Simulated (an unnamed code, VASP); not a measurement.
Al3Ni5: VASP beside the unnamed code

The input INCAR:

```
SYSTEM = Al3Ni5
ALGO = Fast ; EDIFF = 1E-6
ENCUT = 520 ; GGA = PS
ISIF = 2 ; ISMEAR = 0
LASPH = .TRUE. ; LCHARG = .FALSE.
LREAL = Auto ; LWAVE = .FALSE.
NBANDS = 73 ; NELM = 80
PREC = Accurate ; SIGMA = 0.15
```

The input KPOINTS:

```
k-points
0
G
  8 10 4
  0 0 0
```

The input POSCAR:

```
Al3Ni5
1.0
   -3.2933322760     -3.6919375971      0.0000000000
    0.0000000000      0.0000000000     -3.7203545651
    7.3329074650     -8.0495489242      0.0000000000
Al Ni
6 10
Direct
    0.5198314452      0.0000000000      0.8568841539
    0.5093280581      0.0000000000      0.4030500594
    0.7814512302      0.5000000000      0.0761483138
    0.7919546173      0.5000000000      0.5299824083
    0.2372048859      0.5000000000      0.7299518049
    0.2267014988      0.5000000000      0.2761177104
    0.0145797516      1.0000000000      0.6299671066
    0.0040763645      1.0000000000      0.1761330121
    0.5145797516      0.0000000000      0.6299671066
    0.5040763645      0.0000000000      0.1761330121
    1.0198314452      0.0000000000      0.8568841539
    1.0093280581      0.0000000000      0.4030500594
    0.7412438724      0.5000000000      0.7553330145
    0.7307404853      0.5000000000      0.3014989200
    0.2774122438      0.5000000000      0.0507671042
    0.2879156309      0.5000000000      0.5046011987
```

Input for the unnamed code:

```yaml
crystal:
  lattice:
    - [-3.293332276, -3.6919375971, 0.0]
    - [0.0, 0.0, -3.7203545651]
    - [7.332907465, -8.0495489242, 0.0]
  atoms:
    - { symbol: Al, position: [0.5198314452, 0.0, 0.8568841539] }
    - { symbol: Al, position: [0.5093280581, 0.0, 0.4030500594] }
    - { symbol: Al, position: [0.7814512302, 0.5, 0.0761483138] }
    - { symbol: Al, position: [0.7919546173, 0.5, 0.5299824083] }
    - { symbol: Al, position: [0.2372048859, 0.5, 0.7299518049] }
    - { symbol: Al, position: [0.2267014988, 0.5, 0.2761177104] }
    - { symbol: Ni, position: [0.0145797516, 1.0, 0.6299671066] }
    - { symbol: Ni, position: [0.0040763645, 1.0, 0.1761330121] }
    - { symbol: Ni, position: [0.5145797516, 0.0, 0.6299671066] }
    - { symbol: Ni, position: [0.5040763645, 0.0, 0.1761330121] }
    - { symbol: Ni, position: [1.0198314452, 0.0, 0.8568841539] }
    - { symbol: Ni, position: [1.0093280581, 0.0, 0.4030500594] }
    - { symbol: Ni, position: [0.7412438724, 0.5, 0.7553330145] }
    - { symbol: Ni, position: [0.7307404853, 0.5, 0.30149892] }
    - { symbol: Ni, position: [0.2774122438, 0.5, 0.0507671042] }
    - { symbol: Ni, position: [0.2879156309, 0.5, 0.5046011987] }
basis:
  ecutwfc: 420
kpoints:
  mp_grid: { grid: [8, 10, 4] }
hamiltonian:
  xc: pbesol
scf:
  occupations: { method: gaussian, width: 0.15 }
output:
  forces: true
  stress: true
  eigenvalues: true
```

Alike in both runs: task single point; functional PBEsol; k mesh 8 × 10 × 4; occupations gaussian, width 0.15 eV; no spin polarisation.

|  | VASP | unnamed code |
| --- | --- | --- |
| version | VASP 6.6.1 | unnamed code |
| potentials or method | VASP PAW PBE potentials, release 64 (Al, Ni) | scalar-relativistic, plane waves, PAW |
| plane-wave cutoff (eV) | 520 | 420 |
| valence electrons in the cell | 118 | 198 |

```tsv
	VASP	unnamed code	unnamed code less VASP
gap on the k mesh at the Fermi level (eV)	none	none	-
pressure (GPa)	-5.9	-6.1	-0.16
traceless stress, the component that is largest in VASP (GPa)	2.61	2.62	+0.006
rms of the force components (eV/Å)	0.316	0.316	+0.0005
```

VASP's potentials were made for PBE, not for PBEsol. Atom by atom the forces differ by 0.004 eV/Å (rms over components). A gap of «none» marks a metal or a gap that the smearing closes. VASP's potentials hold 118 valence electrons a cell and the unnamed code's 198, so a difference there can come from the potentials and not from the codes.

Time and hardware:

|  | VASP | unnamed code |
| --- | --- | --- |
| wall time | not given | 132 s |
| run on | 1 core | 2 threads |
| processor | virtual AMD Turin | Intel Xeon Platinum 8259CL (Skylake/Cascade Lake) |
| launch command | `mpirun -np 1 vasp_std > vasp.out` | `dft run input.yaml --threads 2 --pin off --max-ram 5120MiB --backend cpu --events-out ev --progress --plain --runs-dir out` |

Each run was timed once on a shared host, so it is rough. A time includes anything else that the run computed. The unnamed code was a development build. These times show the scale of the cost.
